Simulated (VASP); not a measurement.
# AlIn in VASP: notebook

Runs on AlIn. Level: PBE. Tasks: single point.

All numbers are computed with VASP 6.6.1; they aren't measurements. Logs are shortened: lines on timing, memory, paths and dates and some standing lists are left out, and cuts for length are marked.

## 1. The cell of the first run

It takes space group P6/mmm (No. 191, hexagonal). Conventional cell: a = 3.074 Å, b = 3.074 Å, c = 5.867 Å, α = 90.00°, β = 90.00°, γ = 120.00°. Al (site symmetry 6/mmm) has 2 In at 2.93 Å and 6 Al at 3.07 Å within 3.9 Å. Within 3.9 Å of In (site symmetry 6/mmm) lie 2 Al at 2.93 Å and 6 In at 3.07 Å.

## 2. Single point, PBE (volume scaled by 1.02)

File INCAR:

```
SYSTEM = AlIn
PREC     = Accurate       ! precision mode
ENCUT    = 520            ! plane-wave cutoff, eV
EDIFF    = 1E-6           ! SCF threshold, eV
ISMEAR   = -1             ! smearing method
SIGMA    = 0.05           ! smearing width, eV
LREAL    = .FALSE.        ! projectors in reciprocal space
LASPH    = .TRUE.         ! aspherical terms in the spheres
NELM     = 100            ! most SCF steps
ALGO     = Normal         ! electronic algorithm
ISIF     = 2              ! what is computed and relaxed
LWAVE    = .FALSE.        ! write WAVECAR
LCHARG   = .FALSE.        ! write CHGCAR
GGA      = PE             ! functional
NBANDS   = 15             ! bands
```

File KPOINTS:

```
Automatic mesh
0
G
  10 10 5
  0 0 0
```

File POSCAR:

```
AlIn
1.0
    3.0743566159      0.0000000000      0.0000000000
   -1.5371833411      2.6624768019      0.0000000000
    0.0000000000      0.0000000000      5.8666172838
Al In
1 1
Direct
    0.0000000000      0.0000000000      0.0000000000
    0.0000000000      0.0000000000      0.5000000000
```

Potentials or basis: VASP PAW PBE potentials, release 64 (Al, In_d).

On the command line:

```
> cat potpaw_PBE.64/Al/POTCAR potpaw_PBE.64/In_d/POTCAR > POTCAR
> mpirun -np 1 vasp_std > vasp.out
```

OUTCAR:

```text
SYSTEM = AlIn
   PREC = Accurate
   ENCUT = 520
   EDIFF = 1E-6
   ISMEAR = -1
   LREAL = .FALSE.
   LASPH = .TRUE.
   NELM = 100
   ISIF = 2
   GGA = PE

 ion  position               nearest neighbor table
   1  0.000  0.000  0.000-   2 2.93   2 2.93
   2  0.000  0.000  0.500-   1 2.93   1 2.93

  LATTYP: Found a hexagonal cell.
 ALAT       =     3.0743566159
 C/A-ratio  =     1.9082422818

  Lattice vectors:

 A1 = (   3.0743566159,   0.0000000000,   0.0000000000)
 A2 = (  -1.5371833411,   2.6624768019,   0.0000000000)
 A3 = (   0.0000000000,   0.0000000000,   5.8666172838)

Analysis of symmetry for initial positions (statically):
=====================================================================
 Subroutine PRICEL returns:
 Original cell was already a primitive cell.

 Routine SETGRP: Setting up the symmetry group for a
 hexagonal supercell.

 Subroutine GETGRP returns: Found 24 space group operations
 (whereof 24 operations were pure point group operations)
 out of a pool of 24 trial point group operations.

The static configuration has the point symmetry D_6h.

Analysis of symmetry for dynamics (positions and initial velocities):
=====================================================================
 Subroutine PRICEL returns:
 Original cell was already a primitive cell.

 Routine SETGRP: Setting up the symmetry group for a
 hexagonal supercell.

 Subroutine GETGRP returns: Found 24 space group operations
 (whereof 24 operations were pure point group operations)
 out of a pool of 24 trial point group operations.

The dynamic configuration has the point symmetry D_6h.

 Subroutine INISYM returns: Found 24 space group operations
 (whereof 24 operations are pure point group operations),
 and found     1 'primitive' translations

----------------------------------------------------------------------------------------

                                     Primitive cell

  volume of cell :      48.0206

  direct lattice vectors                    reciprocal lattice vectors
     3.074356616  0.000000000  0.000000000     0.325271309  0.187795678  0.000000000
    -1.537183341  2.662476802  0.000000000     0.000000000  0.375590127  0.000000000
     0.000000000  0.000000000  5.866617284     0.000000000  0.000000000  0.170455980

  length of vectors
     3.074356616  3.074364218  5.866617284     0.375591056  0.375590127  0.170455980

  position of ions in fractional coordinates (direct lattice)
     0.000000000  0.000000000  0.000000000
     0.000000000  0.000000000  0.500000000

  ion indices of the primitive-cell ions
   primitive index   ion index
                 1           1
                 2           2

----------------------------------------------------------------------------------------

 KPOINTS: Automatic mesh

Automatic generation of k-mesh.
 Grid dimensions read from file:
 generate k-points for:   10   10    5

 Generating k-lattice:

  Cartesian coordinates                     Fractional coordinates (reciprocal lattice)
     0.032527131  0.018779568  0.000000000     0.100000000  0.000000000  0.000000000
     0.000000000  0.037559013  0.000000000     0.000000000  0.100000000  0.000000000
     0.000000000  0.000000000  0.034091196     0.000000000  0.000000000  0.200000000

  Length of vectors
     0.037559106  0.037559013  0.034091196

  Shift w.r.t. Gamma in fractional coordinates (k-lattice)
     0.000000000  0.000000000  0.000000000

 Subroutine IBZKPT returns following result:
 ===========================================

 Found     42 irreducible k-points:

 Following reciprocal coordinates:
            Coordinates               Weight
  0.000000  0.000000  0.000000      1.000000
  0.100000  0.000000  0.000000      6.000000
  0.200000  0.000000  0.000000      6.000000
  0.300000  0.000000  0.000000      6.000000
  0.400000  0.000000  0.000000      6.000000
  0.500000  0.000000  0.000000      3.000000
[... 16 lines left out ...]
  0.300000  0.100000  0.200000     24.000000
  0.400000  0.100000  0.200000     24.000000
 [... further k-points ...]
   k-points           NKPTS =     42   k-points in BZ     NKDIM =     42   number of bands    NBANDS=     15
   number of dos      NEDOS =    301   number of ions     NIONS =      2
   total plane-waves  NPLWV =  27648
   dimension x,y,z NGX =    24 NGY =   24 NGZ =   48
   dimension x,y,z NGXF=    48 NGYF=   48 NGZF=   96
   ions per type =               1   1
   NGX,Y,Z   is equivalent  to a cutoff of  12.98, 12.98, 13.60 a.u.
   NGXF,Y,Z  is equivalent  to a cutoff of  25.96, 25.96, 27.20 a.u.
 SYSTEM =  AlIn
   PREC   = accura    normal or accurate (medium, high low for compatibility)
   ISTART =      0    job   : 0-new  1-cont  2-samecut
   ICHARG =      2    charge: 1-file 2-atom 10-const
   ISPIN  =      1    spin polarized calculation?
   LNONCOLLINEAR =      F non collinear calculations
   LSORBIT =      F    spin-orbit coupling
   LASPH  =      T    aspherical Exc in radial PAW
   ENCUT  =  520.0 eV  38.22 Ry    6.18 a.u.   5.72  5.72 10.91*2*pi/ulx,y,z
   NELM   =    100;   NELMIN=  2; NELMDL= -5     # of ELM steps
   EDIFF  = 0.1E-05   stopping-criterion for ELM
   LREAL  =      F    real-space projection
[... 7 lines left out ...]
   TEBEG  =    0.0;   TEEND  =   0.0 temperature during run
   PSTRESS=    0.0 pullay stress
   NELECT =      16.0000    total number of electrons
   NUPDOWN=      -1.0000    fix difference up-down
   EMIN   =  10.00;   EMAX   =-10.00  energy-range for DOS
   EFERMI =   0.00;   METHOD = LEGACY
   ISMEAR =    -1;   SIGMA  =   0.05  broadening in eV -4-tet -1-fermi 0-gaus
   EFERMI_NEDOS =   21; number of points for ismear=-14 and -15
   IALGO  =     38    algorithm
   IMIX   =      4    mixing-type and parameters
     AMIX     =   0.40;   BMIX     =  1.00
     AMIX_MAG =   1.60;   BMIX_MAG =  1.00
  volume/ion in A,a.u.               =      24.01       162.03
  Fermi-wavevector in a.u.,A,eV,Ry     =   1.134938  2.144722 17.525457  1.288085
  Thomas-Fermi vector in A             =   2.271643
   LORBIT       =      0    0 simple, 1 ext, 2 COOP (PROOUT), +10 PAW based schemes
   GGA     = PE    functional components
   LHFCALC =     F    Hartree Fock is set to
   AEXX    =    0.0000 exact exchange contribution
   IVDW    =     0    specifies the selected vdW correction
   LEPSILON=     F    determine dielectric tensor
   LRPA    =     F    only Hartree local field effects (RPA)
 non-spin polarized calculation
  energy-cutoff  :      520.00
  volume of cell :       48.02
 maximum number of plane-waves:      1308
 NGX is ok and might be reduce to    24
   NGX = 11   NGY = 11   NGZ = 21

 number of electron      16.0000003 magnetization

 Free energy of the ion-electron system (eV)
  ---------------------------------------------------
  ext. energy  EPLUGINS =         0.00000000
  ---------------------------------------------------
  free energy    TOTEN  =        -5.77367361 eV

  energy without entropy =       -5.75576181  energy(sigma->0) =       -5.76471771

 E-fermi :   6.3585     XC(G=0):  -9.7460

 val. band max:        6.3543773642   @ k =   0.3000   0.3000   0.4000
 cond. band min:       6.3692899045   @ k =   0.3000   0.1000   0.2000
 fundamental gap:      0.0149125403
 Fermi energy:         6.3585433858

 k-point     1 :       0.0000    0.0000    0.0000
  band No.  band energies     occupation
      1      -8.5010      2.00000
      2      -8.3525      2.00000
      3      -8.3525      2.00000
      4      -7.9888      2.00000
      5      -7.9887      2.00000
      6      -3.0856      2.00000
      7       0.8717      2.00000
      8       2.5473      2.00000
      9      13.7839      0.00000
     10      15.5348      0.00000
     11      16.3203      0.00000
     12      16.3204      0.00000
     13      18.1749      0.00000
     14      18.1750      0.00000
     15      19.2317      0.00000

 k-point     2 :       0.1000    0.0000    0.0000
  band No.  band energies     occupation
      1      -8.4690      2.00000
      2      -8.3620      2.00000
      3      -8.3039      2.00000
      4      -8.0233      2.00000
      5      -7.9957      2.00000
      6      -2.8672      2.00000
      7       1.0729      2.00000
      8       2.7724      2.00000
      9      13.8762      0.00000
     10      14.0137      0.00000
     11      15.3169      0.00000
     12      15.9432      0.00000
     13      17.5850      0.00000
     14      17.9312      0.00000
     15      19.0124      0.00000

 k-point     3 :       0.2000    0.0000    0.0000
  band No.  band energies     occupation
      1      -8.4743      2.00000
      2      -8.3021      2.00000
      3      -8.1745      2.00000
      4      -8.1111      2.00000
      5      -8.0139      2.00000
      6      -2.2025      2.00000
      7       1.6831      2.00000
      8       3.4297      2.00000
      9      10.7965      0.00000
     10      14.0351      0.00000
     11      14.4917      0.00000
     12      14.6874      0.00000
     13      15.5217      0.00000
     14      16.1970      0.00000
     15      17.5639      0.00000
[... 343 lines left out ...]
 k-point    23 :       0.3000    0.1000    0.2000
  band No.  band energies     occupation
      1      -8.5260      2.00000
      2      -8.2577      2.00000
      3      -8.1482      2.00000
      4      -8.0635      2.00000
      5      -7.9328      2.00000
      6      -0.0079      2.00000
      7       2.6379      2.00000
      8       6.3693      0.89295
      9       6.7168      0.00154
     10       9.3649      0.00000
     11      10.8350      0.00000
     12      13.0757      0.00000
     13      13.6386      0.00000
     14      14.3934      0.00000
     15      16.9701      0.00000

 k-point    24 :       0.4000    0.1000    0.2000
  band No.  band energies     occupation
      1      -8.5681      2.00000
      2      -8.3087      2.00000
      3      -8.0799      2.00000
      4      -8.0487      2.00000
      5      -7.8699      2.00000
      6       1.7620      2.00000
      7       4.1227      2.00000
      8       4.3032      2.00000
      9       6.3071      1.47313
     10       8.2936      0.00000
     11      10.4165      0.00000
     12      11.2164      0.00000
     13      12.9942      0.00000
     14      15.5568      0.00000
     15      16.7330      0.00000

 [... further k-points ...]

------------------------ aborting loop because EDIFF is reached ----------------------------------------

  FORCE on cell =-STRESS in cart. coord.  units (eV):
  Direction    XX          YY          ZZ          XY          YZ          ZX
  --------------------------------------------------------------------------------------
  -------------------------------------------------------------------------------------
  Total       -0.1992197     -0.1992206     -0.5081513      0.0000004     -0.0000000      0.0000000
  in kB       -6.6468377     -6.6468670    -16.9541407      0.0000126     -0.0000000      0.0000000
  external PRESSURE =     -10.0826151 kB  Pullay stress =       0.0000000 kB

 VOLUME and BASIS-vectors are now :
 -----------------------------------------------------------------------------
  energy-cutoff  :      520.00
  volume of cell :       48.02
      direct lattice vectors                 reciprocal lattice vectors
     3.074356616  0.000000000  0.000000000     0.325271309  0.187795678  0.000000000
    -1.537183341  2.662476802  0.000000000     0.000000000  0.375590127  0.000000000
     0.000000000  0.000000000  5.866617284     0.000000000  0.000000000  0.170455980

 POSITION                                       TOTAL-FORCE (eV/Angst)
 -----------------------------------------------------------------------------------
      0.00000      0.00000      0.00000         0.000000      0.000000      0.000000
      0.00000      0.00000      2.93331        -0.000000      0.000000      0.000000
 -----------------------------------------------------------------------------------
    total drift:                                0.000000      0.000000      0.000000

  FREE ENERGIE OF THE ION-ELECTRON SYSTEM (eV)
  ---------------------------------------------------
  free  energy   TOTEN  =        -5.7736736077 eV

  energy  without entropy=       -5.7557618136  energy(sigma->0) =       -5.76471771
```

Wall time 40 s (1 thread of AMD EPYC 7R13, shared host); peak memory 0.15 GiB.

Results:

- Free energy: -5.7737 eV
- Pressure: -1.0 GPa
- Band gap on the k mesh: zero (band 8 reaches 8.01 eV, above the bottom of band 9 at 4.49 eV)

Caveat: spin-orbit coupling is left out, which moves the levels of the heavy elements.

(Continued in part 2 of 2.)
